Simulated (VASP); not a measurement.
# Al3GaN4 (Pm) in VASP: notebook

Al3GaN4 is run at these levels: r2SCAN; tasks: single point.

Program: VASP 6.6.1. These are calculated values, not measurements. Logs are shortened: lines on timing, memory, paths and dates and some standing lists are left out, and cuts for length are marked.

## 1. The cell of the first run

The structure is monoclinic, space group Pm (No. 6). The conventional cell has a = 4.786 Å, b = 2.969 Å, c = 5.140 Å, α = 90.00°, β = 90.03°, γ = 90.00°. Within 2.4 Å of Al (site symmetry m) lie 4 N at 1.78 to 1.81 Å. Within 2.4 Å of Al (site symmetry m) lie 4 N at 1.80 Å. Within 2.4 Å of Al (site symmetry m) lie 4 N at 1.80 to 1.81 Å. Within 2.4 Å of Ga (site symmetry m) lie 4 N at 1.84 to 1.86 Å. N (site symmetry m) has 3 Al at 1.80 Å and 1 Ga at 1.86 Å within 2.4 Å. Within 2.4 Å of N (site symmetry m) lie 4 Al at 1.80 to 1.81 Å. Within 2.4 Å of N (site symmetry m) lie 2 Al at 1.78 to 1.80 Å and 2 Ga at 1.84 Å. N (site symmetry m) has 3 Al at 1.79 to 1.81 Å and 1 Ga at 1.85 Å within 2.4 Å.

## 2. Single point, r2SCAN (strain -0.050 along x and y, -0.050 along z)

POSCAR

```
Al3GaN4
1.0
    4.7861780897      0.0000000000      0.0000579149
    0.0000000000      2.9687013844      0.0000000000
   -0.0031262050      0.0000000000      5.1398733296
Al Ga N
3 1 4
Direct
    0.5002216619      0.5000000000      0.1672550744
    0.0006683707      0.5000000000      0.8349019373
    0.0010043252      0.0000000000      0.3316444639
    0.4994946877      0.0000000000      0.6662044643
    0.1107069788      0.0000000000      0.6663170124
    0.1226755896      0.5000000000      0.1671322917
    0.6254135998      0.5000000000      0.8406810066
    0.6234137862      0.0000000000      0.3258647496
```

INCAR.step1

```
PREC     = Accurate       # precision mode
ENCUT    = 520            # plane-wave cutoff, eV
ISMEAR   = 0              # smearing method
SIGMA    = 0.05           # smearing width, eV
LREAL    = F              # projectors in reciprocal space
LASPH    = T              # aspherical terms in the spheres
NELM     = 100            # most SCF steps
NBANDS   = 31             # bands
GGA      = PE             # functional
ALGO     = Normal         # electronic algorithm
EDIFF    = 1E-4           # SCF threshold, eV
LWAVE    = T              # write WAVECAR
LCHARG   = F              # write CHGCAR
```

INCAR.step2

```
PREC     = Accurate       # precision mode
ENCUT    = 520            # plane-wave cutoff, eV
EDIFF    = 1E-7           # SCF threshold, eV
ISMEAR   = 0              # smearing method
SIGMA    = 0.05           # smearing width, eV
LREAL    = F              # projectors in reciprocal space
LASPH    = T              # aspherical terms in the spheres
NELM     = 100            # most SCF steps
ALGO     = Normal         # electronic algorithm
ISIF     = 2              # what is computed and relaxed
LWAVE    = F              # write WAVECAR
LCHARG   = F              # write CHGCAR
METAGGA  = R2SCAN         # meta-GGA
LMIXTAU  = T            
NBANDS   = 31             # bands
ISTART   = 1
```

KPOINTS

```
Automatic mesh
0
Gamma
  6 8 4
```

Potentials or basis: VASP PAW PBE potentials, release 64 (Al, Ga_d, N).

On the command line:

```sh
> cat potpaw_PBE.64/Al/POTCAR potpaw_PBE.64/Ga_d/POTCAR potpaw_PBE.64/N/POTCAR > POTCAR
> cp INCAR.step1 INCAR
> mpirun -np 1 vasp_std > vasp.out
> cp INCAR.step2 INCAR
> mpirun -np 1 vasp_std > vasp.out
```

OUTCAR:

```text
PREC = Accurate
   ENCUT = 520
   EDIFF = 1E-7
   ISMEAR = 0
   LREAL = F
   LASPH = T
   NELM = 100
   ISIF = 2
   METAGGA = R2SCAN
   ISTART = 1

 ion  position               nearest neighbor table
   1  0.500  0.500  0.167-   7 1.78   8 1.79   8 1.79   6 1.81   3 2.94   3 2.94   2 2.94   3 2.94
                             3 2.94   2 2.94   4 2.96   4 2.96   4 2.97   4 2.97
   2  0.001  0.500  0.835-   7 1.80   5 1.80   5 1.80   6 1.80   1 2.94   4 2.94   4 2.94   1 2.94
                             4 2.95   4 2.95   3 2.95   3 2.95   3 2.98   3 2.98
   3  0.001  0.000  0.332-   5 1.80   6 1.80   6 1.80   8 1.81   1 2.94   1 2.94   4 2.94   1 2.94
                             1 2.94   2 2.95   2 2.95   4 2.95   2 2.98   2 2.98
   4  0.499  0.000  0.666-   7 1.84   7 1.84   8 1.85   5 1.86   3 2.94   2 2.94   2 2.94   2 2.95
                             2 2.95   3 2.95   1 2.96   1 2.96   1 2.97   1 2.97
   5  0.111  0.000  0.666-   2 1.80   2 1.80   3 1.80   4 1.86
   6  0.123  0.500  0.167-   2 1.80   3 1.80   3 1.80   1 1.81
   7  0.625  0.500  0.841-   1 1.78   2 1.80   4 1.84   4 1.84
   8  0.623  0.000  0.326-   1 1.79   1 1.79   3 1.81   4 1.85

  LATTYP: Found a simple monoclinic cell.
 ALAT       =     4.7861780901
 B/A-ratio  =     0.6202655498
 C/A-ratio  =     1.0738995047
 COS(beta)  =    -0.0005961255

  Lattice vectors:

 A1 = (   4.7861780897,   0.0000000000,   0.0000579149)
 A2 = (   0.0000000000,   2.9687013844,   0.0000000000)
 A3 = (  -0.0031262050,   0.0000000000,   5.1398733296)

Analysis of symmetry for initial positions (statically):
=====================================================================
 Subroutine PRICEL returns:
 Original cell was already a primitive cell.

 Routine SETGRP: Setting up the symmetry group for a
 simple monoclinic supercell.

 Subroutine GETGRP returns: Found  2 space group operations
 (whereof  2 operations were pure point group operations)
 out of a pool of  4 trial point group operations.

The static configuration has the point symmetry C_1h.

Analysis of symmetry for dynamics (positions and initial velocities):
=====================================================================
 Subroutine PRICEL returns:
 Original cell was already a primitive cell.

 Routine SETGRP: Setting up the symmetry group for a
 simple monoclinic supercell.

 Subroutine GETGRP returns: Found  2 space group operations
 (whereof  2 operations were pure point group operations)
 out of a pool of  4 trial point group operations.

The dynamic configuration has the point symmetry C_1h.

 Subroutine INISYM returns: Found  2 space group operations
 (whereof  2 operations are pure point group operations),
 and found     1 'primitive' translations

----------------------------------------------------------------------------------------

                                     Primitive cell

  volume of cell :      73.0311

  direct lattice vectors                    reciprocal lattice vectors
     4.786178090  0.000000000  0.000057915     0.208934974  0.000000000  0.000127080
     0.000000000  2.968701384  0.000000000     0.000000000  0.336847621  0.000000000
    -0.003126205  0.000000000  5.139873330    -0.000002354  0.000000000  0.194557322

  length of vectors
     4.786178090  2.968701384  5.139874280     0.208935012  0.336847621  0.194557322

  position of ions in fractional coordinates (direct lattice)
     0.500221662  0.500000000  0.167255074
     0.000668371  0.500000000  0.834901937
     0.001004325  0.000000000  0.331644464
     0.499494688  0.000000000  0.666204464
     0.110706979  0.000000000  0.666317012
     0.122675590  0.500000000  0.167132292
     0.625413600  0.500000000  0.840681007
     0.623413786  0.000000000  0.325864750

  ion indices of the primitive-cell ions
   primitive index   ion index
                 1           1
                 2           2
                 3           3
                 4           4
                 5           5
                 6           6
                 7           7
                 8           8

----------------------------------------------------------------------------------------

 KPOINTS: Automatic mesh

Automatic generation of k-mesh.
 Grid dimensions read from file:
 generate k-points for:    6    8    4

 Generating k-lattice:

  Cartesian coordinates                     Fractional coordinates (reciprocal lattice)
     0.034822496  0.000000000  0.000021180     0.166666667  0.000000000 -0.000000000
     0.000000000  0.042105953  0.000000000     0.000000000  0.125000000  0.000000000
    -0.000000589  0.000000000  0.048639331     0.000000000  0.000000000  0.250000000

  Length of vectors
     0.034822502  0.042105953  0.048639331

  Shift w.r.t. Gamma in fractional coordinates (k-lattice)
     0.000000000  0.000000000  0.000000000

 Subroutine IBZKPT returns following result:
 ===========================================

 Found     70 irreducible k-points:

 Following reciprocal coordinates:
            Coordinates               Weight
  0.000000  0.000000  0.000000      1.000000
  0.166667  0.000000 -0.000000      2.000000
  0.333333  0.000000 -0.000000      2.000000
  0.500000  0.000000 -0.000000      1.000000
  0.000000  0.125000  0.000000      2.000000
  0.166667  0.125000 -0.000000      4.000000
[... 16 lines left out ...]
  0.333333  0.000000  0.250000      2.000000
  0.500000  0.000000  0.250000      2.000000
 [... further k-points ...]
   k-points           NKPTS =     70   k-points in BZ     NKDIM =     70   number of bands    NBANDS=     31
   number of dos      NEDOS =    301   number of ions     NIONS =      8
   total plane-waves  NPLWV =  34560
   dimension x,y,z NGX =    36 NGY =   24 NGZ =   40
   dimension x,y,z NGXF=    72 NGYF=   48 NGZF=   80
   ions per type =               3   1   4
   NGX,Y,Z   is equivalent  to a cutoff of  12.50, 13.44, 12.94 a.u.
   NGXF,Y,Z  is equivalent  to a cutoff of  25.01, 26.88, 25.88 a.u.
 SYSTEM =  unknown system
   PREC   = accura    normal or accurate (medium, high low for compatibility)
   ISTART =      1    job   : 0-new  1-cont  2-samecut
   ICHARG =      0    charge: 1-file 2-atom 10-const
   ISPIN  =      1    spin polarized calculation?
   LNONCOLLINEAR =      F non collinear calculations
   LSORBIT =      F    spin-orbit coupling
   LASPH  =      T    aspherical Exc in radial PAW
   ENCUT  =  520.0 eV  38.22 Ry    6.18 a.u.   8.90  5.52  9.56*2*pi/ulx,y,z
   NELM   =    100;   NELMIN=  2; NELMDL=  0     # of ELM steps
   EDIFF  = 0.1E-06   stopping-criterion for ELM
   LREAL  =      F    real-space projection
   EDIFFG = 0.1E-05   stopping-criterion for IOM
   NSW    =      0    number of steps for IOM
   IBRION =     -1    ionic relax: 0-MD 1-quasi-New 2-CG
   NFREE  =      0    steps in history (QN), initial steepest desc. (CG)
   ISIF   =      2    stress and relaxation
   ISYM   =      2    0-nonsym 1-usesym 2-fastsym
   POTIM  = 0.5000    time-step for ionic-motion
   TEBEG  =    0.0;   TEEND  =   0.0 temperature during run
   PSTRESS=    0.0 pullay stress
   NELECT =      42.0000    total number of electrons
   NUPDOWN=      -1.0000    fix difference up-down
   EMIN   =  10.00;   EMAX   =-10.00  energy-range for DOS
   EFERMI =   0.00;   METHOD = LEGACY
   ISMEAR =     0;   SIGMA  =   0.05  broadening in eV -4-tet -1-fermi 0-gaus
   EFERMI_NEDOS =   21; number of points for ismear=-14 and -15
   IALGO  =     38    algorithm
   IMIX   =      4    mixing-type and parameters
     AMIX     =   0.40;   BMIX     =  1.00
     AMIX_MAG =   1.60;   BMIX_MAG =  1.00
  volume/ion in A,a.u.               =       9.13        61.60
  Fermi-wavevector in a.u.,A,eV,Ry     =   1.361409  2.572690 25.217512  1.853435
  Thomas-Fermi vector in A             =   2.487988
   LORBIT       =      0    0 simple, 1 ext, 2 COOP (PROOUT), +10 PAW based schemes
   METAGGA = R2SCAN    functional components
   LHFCALC =     F    Hartree Fock is set to
   AEXX    =    0.0000 exact exchange contribution
   IVDW    =     0    specifies the selected vdW correction
   LEPSILON=     F    determine dielectric tensor
   LRPA    =     F    only Hartree local field effects (RPA)
 non-spin polarized calculation
 Gauss-broadening in eV      SIGMA  =   0.05
  energy-cutoff  :      520.00
  volume of cell :       73.03
 maximum number of plane-waves:      1990
   NGX = 17   NGY = 11   NGZ = 19

 number of electron      41.9999988 magnetization

 Free energy of the ion-electron system (eV)
  ---------------------------------------------------
  ext. energy  EPLUGINS =         0.00000000
  ---------------------------------------------------
  free energy    TOTEN  =       -78.08631015 eV

  energy without entropy =      -78.08631015  energy(sigma->0) =      -78.08631015

 E-fermi :   7.5583     XC(G=0): -12.5281

 val. band max:        7.3289081123   @ k =   0.0000   0.0000   0.0000
 cond. band min:      12.7965966865   @ k =   0.0000   0.0000   0.0000
 fundamental gap:      5.4676885742
 Fermi energy:         7.5583451172

 k-point     1 :       0.0000    0.0000    0.0000
  band No.  band energies     occupation
      1      -9.9904      2.00000
      2      -8.0313      2.00000
      3      -7.9695      2.00000
      4      -7.0441      2.00000
      5      -5.8529      2.00000
      6      -5.7051      2.00000
[... 23 lines left out ...]
     30      20.3891      0.00000
     31      20.4236      0.00000

 k-point     2 :       0.1667    0.0000   -0.0000
  band No.  band energies     occupation
      1      -9.8715      2.00000
      2      -8.0895      2.00000
      3      -7.9865      2.00000
      4      -7.1105      2.00000
      5      -5.8533      2.00000
      6      -5.7116      2.00000
[... 23 lines left out ...]
     30      20.2697      0.00000
     31      20.4768      0.00000

 k-point     3 :       0.3333    0.0000   -0.0000
  band No.  band energies     occupation
      1      -9.5361      2.00000
      2      -8.4463      2.00000
      3      -7.9155      2.00000
      4      -7.2045      2.00000
      5      -5.8542      2.00000
      6      -5.7272      2.00000
[... 703 lines left out ...]
     30      20.3860      0.00000
     31      20.6953      0.00000

 k-point    24 :       0.5000    0.0000    0.2500
  band No.  band energies     occupation
      1      -8.9910      2.00000
      2      -8.6599      2.00000
      3      -8.0366      2.00000
      4      -7.5006      2.00000
      5      -5.8551      2.00000
      6      -5.7328      2.00000
[... 23 lines left out ...]
     30      20.3859      0.00000
     31      20.6821      0.00000

 [... further k-points ...]
[... 5 lines left out ...]
  --------------------------------------------------------------------------------------
  -------------------------------------------------------------------------------------
  Total       19.3008590     20.2356159     20.1792090      0.0000000      0.0000000     -0.0036404
  in kB      423.4278630    443.9348320    442.6973594      0.0000000      0.0000000     -0.0798641
  external PRESSURE =     436.6866848 kB  Pullay stress =       0.0000000 kB

 VOLUME and BASIS-vectors are now :
 -----------------------------------------------------------------------------
  energy-cutoff  :      520.00
  volume of cell :       73.03
      direct lattice vectors                 reciprocal lattice vectors
     4.786178090  0.000000000  0.000057915     0.208934974  0.000000000  0.000127080
     0.000000000  2.968701384  0.000000000     0.000000000  0.336847621  0.000000000
    -0.003126205  0.000000000  5.139873330    -0.000002354  0.000000000  0.194557322

 POSITION                                       TOTAL-FORCE (eV/Angst)
 -----------------------------------------------------------------------------------
      2.39363      1.48435      0.85970         0.001043      0.000000      0.075511
      0.00059      1.48435      4.29129         0.134090      0.000000      0.067729
      0.00377      0.00000      1.70461         0.080607      0.000000     -0.072308
      2.38859      0.00000      3.42424        -0.058680      0.000000     -0.083388
      0.52778      0.00000      3.42479        -0.227669      0.000000     -0.015360
      0.58662      1.48435      0.85905        -0.029251      0.000000      0.019346
      2.99071      1.48435      4.32103         0.076277      0.000000      0.136629
      2.98275      0.00000      1.67494         0.023584      0.000000     -0.128159
 -----------------------------------------------------------------------------------
    total drift:                                0.065077     -0.000000      0.003107

  FREE ENERGIE OF THE ION-ELECTRON SYSTEM (eV)
  ---------------------------------------------------
  free  energy   TOTEN  =       -78.0863101498 eV

  energy  without entropy=      -78.0863101498  energy(sigma->0) =      -78.08631015
```

Run time: 4.1 min. Hardware: 1 thread of Intel Xeon 6975P-C (Granite Rapids), shared host; peak memory 0.28 GiB.

What came out:

| Item | Value |
| --- | --- |
| Free energy | -78.0863 eV |
| Pressure | 43.7 GPa |
| Largest force | 0.228 eV/Å |
| Band gap on the k mesh | 5.47 eV |

Forces in eV/Å, atoms in the order of the input:
```
Al   0.001  0.000  0.076
Al   0.134  0.000  0.068
Al   0.081  0.000 -0.072
Ga  -0.059  0.000 -0.083
N   -0.228  0.000 -0.015
N   -0.029  0.000  0.019
N    0.076  0.000  0.137
N    0.024  0.000 -0.128
```

Caveat: the cell differs from its parent crystal (strain -0.050 along x and y, -0.050 along z); the cell stands under pressure; the PAW data sets were made with another functional, which shifts forces and pressure a little. A k mesh can miss the band edges.

## 3. Single point, r2SCAN (strain -0.050 along x and y, -0.025 along z)

POSCAR, as its differences from that of step 2:

```diff
@@ -2,5 +2,5 @@
 1.0
-    4.7861780897      0.0000000000      0.0000579149
+    4.7861780897      0.0000000000      0.0000594390
     0.0000000000      2.9687013844      0.0000000000
-   -0.0031262050      0.0000000000      5.1398733296
+   -0.0031262050      0.0000000000      5.2751331540
 Al Ga N
```

INCAR.step1

```
PREC = Accurate
ENCUT = 520
ISMEAR = 0
SIGMA = 0.05
LREAL = False
LASPH = True
NELM = 80
NBANDS = 31
GGA = PE
ALGO = Normal
EDIFF = 1E-4
LWAVE = True
LCHARG = False
```

INCAR.step2

```
PREC = Accurate
ENCUT = 520
EDIFF = 1E-7
ISMEAR = 0
SIGMA = 0.05
LREAL = False
LASPH = True
NELM = 80
ALGO = Normal
ISIF = 2
LWAVE = False
LCHARG = False
METAGGA = R2SCAN
LMIXTAU = True
NBANDS = 31
ISTART = 1
```

KPOINTS

```
regular mesh
0
Gamma
  6 8 4
```

Potentials or basis: VASP PAW PBE potentials, release 64 (Al, Ga_d, N).

On the command line:

```sh
> cat potpaw_PBE.64/Al/POTCAR potpaw_PBE.64/Ga_d/POTCAR potpaw_PBE.64/N/POTCAR > POTCAR
> cp INCAR.step1 INCAR
> mpirun -np 1 vasp_std > vasp.out
> cp INCAR.step2 INCAR
> mpirun -np 1 vasp_std > vasp.out
```

Run time: 4.3 min. Hardware: 1 thread of Intel Xeon 6975P-C (Granite Rapids), shared host; peak memory 0.28 GiB.

It converged, with:

| Property | Result |
| --- | --- |
| Free energy | -78.5090 eV |
| Pressure | 34.5 GPa |
| Largest force | 0.638 eV/Å |
| Band gap on the k mesh | 5.18 eV |

Forces on the atoms (eV/Å):
```
Al   0.282  0.000 -0.334
Al   0.392  0.000  0.419
Al   0.321  0.000  0.330
Ga   0.229  0.000 -0.491
N   -0.441  0.000 -0.448
N   -0.302  0.000 -0.388
N   -0.246  0.000  0.589
N   -0.235  0.000  0.322
```

Stress tensor (GPa, compression positive):
```
38.69  0.00  0.10
 0.00 38.71  0.00
 0.10  0.00 26.24
```

Levels at points of the mesh, in eV from the valence-band top:
```csv
k point,band 17,band 18,band 19,band 20,band 21,band 22,band 23,band 24,band 25,band 26
"(0.00, 0.00, 0.00)",-1.12,-0.82,-0.30,-0.07,0.00,5.18,6.62,7.14,7.69,9.64
"(0.50, 0.00, 0.00)",-1.50,-1.01,-0.85,-0.53,-0.29,6.10,6.43,7.27,7.81,10.34
"(0.00, 0.50, 0.00)",-3.23,-2.24,-2.11,-1.89,-1.77,6.47,6.47,8.75,9.03,9.73
"(0.50, 0.50, 0.00)",-3.42,-1.38,-1.37,-1.33,-0.95,7.33,7.61,7.71,7.77,9.92
"(0.00, 0.00, 0.50)",-1.77,-0.75,-0.66,-0.54,-0.15,7.19,7.46,8.52,8.93,9.01
"(0.50, 0.00, 0.50)",-1.60,-1.41,-1.33,-1.30,-0.73,7.31,7.46,7.70,7.91,9.92
"(0.00, 0.50, 0.50)",-2.76,-2.28,-2.19,-1.05,-0.85,6.10,6.54,6.72,6.92,8.64
"(0.50, 0.50, 0.50)",-1.87,-1.82,-1.77,-1.66,-1.30,5.79,6.15,6.22,6.23,9.41
```

Caveat: the cell differs from its parent crystal (strain -0.050 along x and y, -0.025 along z); the stress differs along the axes, from 26 to 39 GPa; the PAW data sets were made with another functional, which shifts forces and pressure a little.

(Part 1 of 2 ends here.)
